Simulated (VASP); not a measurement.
# AcAs (Fm-3m) in VASP: a series of runs, part 2 of 2

VASP 6.6.1. The steps go on from the part before.

## 3. Single point, r2SCAN

This run uses another cell than the first one, of 33.34 Å³/atom.

File POSCAR:

```
AcAs
1.0
    0.0000000000      3.2185385581      3.2185385581
    3.2185385581      0.0000000000      3.2185385581
    3.2185385581      3.2185385581      0.0000000000
Ac As
1 1
Direct
    0.5000000000      0.5000000000      0.5000000000
    0.0000000000      0.0000000000      0.0000000000
```

File INCAR.step1:

```
PREC     = Accurate       # precision mode
ENCUT    = 520            # plane-wave cutoff, eV
ISMEAR   = 0              # smearing method
SIGMA    = 0.05           # smearing width, eV
LREAL    = False          # projectors in reciprocal space
LASPH    = True           # aspherical terms in the spheres
NELM     = 100            # most SCF steps
NBANDS   = 15             # bands
GGA      = PE             # functional
ALGO     = Normal         # electronic algorithm
EDIFF    = 1E-4           # SCF threshold, eV
LWAVE    = True           # write WAVECAR
LCHARG   = False          # write CHGCAR
```

File INCAR.step2:

```
PREC     = Accurate       # precision mode
ENCUT    = 520            # plane-wave cutoff, eV
EDIFF    = 1E-6           # SCF threshold, eV
ISMEAR   = 0              # smearing method
SIGMA    = 0.05           # smearing width, eV
LREAL    = False          # projectors in reciprocal space
LASPH    = True           # aspherical terms in the spheres
NELM     = 100            # most SCF steps
ALGO     = Normal         # electronic algorithm
ISIF     = 2              # what is computed and relaxed
LWAVE    = False          # write WAVECAR
LCHARG   = False          # write CHGCAR
METAGGA  = R2SCAN         # meta-GGA
LMIXTAU  = True         
NBANDS   = 15             # bands
ISTART   = 1
```

File KPOINTS:

```
regular mesh
0
Gamma
  10 10 10
```

Potentials or basis: VASP PAW PBE potentials, release 64 (Ac, As).

The run is started by

```bash
$ cat potpaw_PBE.64/Ac/POTCAR potpaw_PBE.64/As/POTCAR > POTCAR
$ cp INCAR.step1 INCAR
$ mpirun -np 1 vasp_std > vasp.out
$ cp INCAR.step2 INCAR
$ mpirun -np 1 vasp_std > vasp.out
```

OUTCAR:

```text
PREC = Accurate
   ENCUT = 520
   EDIFF = 1E-6
   ISMEAR = 0
   LREAL = False
   LASPH = True
   NELM = 100
   ISIF = 2
   METAGGA = R2SCAN
   ISTART = 1

 ion  position               nearest neighbor table
   1  0.500  0.500  0.500-   2 3.22   2 3.22   2 3.22   2 3.22   2 3.22   2 3.22
   2  0.000  0.000  0.000-   1 3.22   1 3.22   1 3.22   1 3.22   1 3.22   1 3.22

  LATTYP: Found a face centered cubic cell.
 ALAT       =     6.4370771162

  Lattice vectors:

 A1 = (   0.0000000000,   3.2185385581,   3.2185385581)
 A2 = (   3.2185385581,   0.0000000000,   3.2185385581)
 A3 = (   3.2185385581,   3.2185385581,   0.0000000000)

Analysis of symmetry for initial positions (statically):
=====================================================================
 Subroutine PRICEL returns:
 Original cell was already a primitive cell.

 Routine SETGRP: Setting up the symmetry group for a
 face centered cubic supercell.

 Subroutine GETGRP returns: Found 48 space group operations
 (whereof 48 operations were pure point group operations)
 out of a pool of 48 trial point group operations.

The static configuration has the point symmetry O_h .

Analysis of symmetry for dynamics (positions and initial velocities):
=====================================================================
 Subroutine PRICEL returns:
 Original cell was already a primitive cell.

 Routine SETGRP: Setting up the symmetry group for a
 face centered cubic supercell.

 Subroutine GETGRP returns: Found 48 space group operations
 (whereof 48 operations were pure point group operations)
 out of a pool of 48 trial point group operations.

The dynamic configuration has the point symmetry O_h .

 Subroutine INISYM returns: Found 48 space group operations
 (whereof 48 operations are pure point group operations),
 and found     1 'primitive' translations

----------------------------------------------------------------------------------------

                                     Primitive cell

  volume of cell :      66.6816
[... 114 lines left out ...]
   METAGGA = R2SCAN    functional components
   LHFCALC =     F    Hartree Fock is set to
   AEXX    =    0.0000 exact exchange contribution
   IVDW    =     0    specifies the selected vdW correction
   LEPSILON=     F    determine dielectric tensor
   LRPA    =     F    only Hartree local field effects (RPA)
 non-spin polarized calculation
 Gauss-broadening in eV      SIGMA  =   0.05
  energy-cutoff  :      520.00
  volume of cell :       66.68
 maximum number of plane-waves:      1823
 NGX is ok and might be reduce to    36
   NGX = 17   NGY = 17   NGZ = 17

 number of electron      16.0000000 magnetization

 Free energy of the ion-electron system (eV)
  ---------------------------------------------------
  ext. energy  EPLUGINS =         0.00000000
  ---------------------------------------------------
  free energy    TOTEN  =       -86.89768562 eV

  energy without entropy =      -86.89768561  energy(sigma->0) =      -86.89768562

 E-fermi :   4.8558     XC(G=0):  -9.8606

 val. band max:        4.6864294201   @ k =   0.0000   0.0000   0.0000
 cond. band min:       5.0251829808   @ k =   0.5000   0.5000   0.0000
 fundamental gap:      0.3387535607
 Fermi energy:         4.8558099717

 k-point     1 :       0.0000    0.0000    0.0000
  band No.  band energies     occupation
      1     -30.8830      2.00000
      2     -10.0621      2.00000
      3     -10.0621      2.00000
      4     -10.0621      2.00000
      5      -5.4447      2.00000
      6       4.6864      2.00000
      7       4.6864      2.00000
      8       4.6864      2.00000
      9       6.9010      0.00000
     10       6.9010      0.00000
     11       6.9010      0.00000
     12       7.6234      0.00000
     13       7.9421      0.00000
     14       7.9421      0.00000
[... 401 lines left out ...]
      2     -10.4858      2.00000
      3     -10.2146      2.00000
      4     -10.1971      2.00000
      5      -4.8197      2.00000
      6       2.8493      2.00000
      7       4.0542      2.00000
      8       4.2268      2.00000
      9       5.6027      0.00000
     10       9.1054      0.00000
     11       9.2769      0.00000
     12      10.0502      0.00000
     13      10.0684      0.00000
     14      10.8497      0.00000
     15      10.9653      0.00000

 [... further k-points ...]
[... 5 lines left out ...]
  --------------------------------------------------------------------------------------
  -------------------------------------------------------------------------------------
  Total        0.0394317      0.0394317      0.0394317      0.0000000      0.0000000     -0.0000000
  in kB        0.9474366      0.9474366      0.9474366      0.0000000      0.0000000     -0.0000000
  external PRESSURE =       0.9474366 kB  Pullay stress =       0.0000000 kB

 VOLUME and BASIS-vectors are now :
 -----------------------------------------------------------------------------
  energy-cutoff  :      520.00
  volume of cell :       66.68
      direct lattice vectors                 reciprocal lattice vectors
     0.000000000  3.218538558  3.218538558    -0.155350011  0.155350011  0.155350011
     3.218538558  0.000000000  3.218538558     0.155350011 -0.155350011  0.155350011
     3.218538558  3.218538558  0.000000000     0.155350011  0.155350011 -0.155350011

 POSITION                                       TOTAL-FORCE (eV/Angst)
 -----------------------------------------------------------------------------------
      3.21854      3.21854      3.21854         0.000000     -0.000000     -0.000000
      0.00000      0.00000      0.00000        -0.000000      0.000000      0.000000
 -----------------------------------------------------------------------------------
    total drift:                                0.000000      0.000000      0.000000

  FREE ENERGIE OF THE ION-ELECTRON SYSTEM (eV)
  ---------------------------------------------------
  free  energy   TOTEN  =       -86.8976856162 eV

  energy  without entropy=      -86.8976856144  energy(sigma->0) =      -86.89768562
```

OSZICAR.step1:

```text
N       E                     dE             d eps       ncg     rms          rms(c)
DAV:   1     0.115915892669E+03    0.11592E+03   -0.62367E+03  1410   0.939E+02
DAV:   2     0.143004909678E+01   -0.11449E+03   -0.10823E+03  1482   0.227E+02
DAV:   3    -0.113193704268E+02   -0.12749E+02   -0.12310E+02  2367   0.746E+01
DAV:   4    -0.120908299622E+02   -0.77146E+00   -0.76958E+00  2364   0.159E+01
DAV:   5    -0.121123241731E+02   -0.21494E-01   -0.21491E-01  2245   0.207E+00    0.140E+01
DAV:   6    -0.117039745926E+02    0.40835E+00   -0.85170E-01  1935   0.381E+00    0.932E+00
DAV:   7    -0.117040584588E+02   -0.83866E-04   -0.44261E-01  2430   0.320E+00    0.259E+00
DAV:   8    -0.116980091804E+02    0.60493E-02   -0.77760E-02  2011   0.126E+00    0.321E-01
DAV:   9    -0.116974458570E+02    0.56332E-03   -0.79005E-03  1956   0.521E-01    0.156E-01
DAV:  10    -0.116975199944E+02   -0.74137E-04   -0.50215E-04  1920   0.147E-01
   1 F= -.11697520E+02 E0= -.11697435E+02  d E =-.170529E-03
```

It took 1.7 min on 1 thread of Intel Xeon 6975P-C (Granite Rapids), shared host; peak memory 0.25 GiB.

What came out:

* Free energy: -86.8977 eV
* Pressure: 0.1 GPa
* Band gap on the k mesh: 0.34 eV (least direct gap 0.56 eV)

Levels at points of the mesh, in eV from the valence-band top:
```
           k point  band 6  band 7  band 8  band 9  band 10  band 11
(0.00, 0.00, 0.00)    0.00    0.00    0.00    2.21     2.21     2.21
(0.50, 0.00, 0.00)   -3.21   -1.64   -1.64    3.66     5.03     5.06
(0.50, 0.50, 0.00)   -0.93   -0.22   -0.22    0.34     4.55     4.87
```

Caveat: the PAW data sets were made with another functional, which shifts forces and pressure a little; spin-orbit coupling is left out, which moves the levels of the heavy elements. A k mesh can miss the band edges.
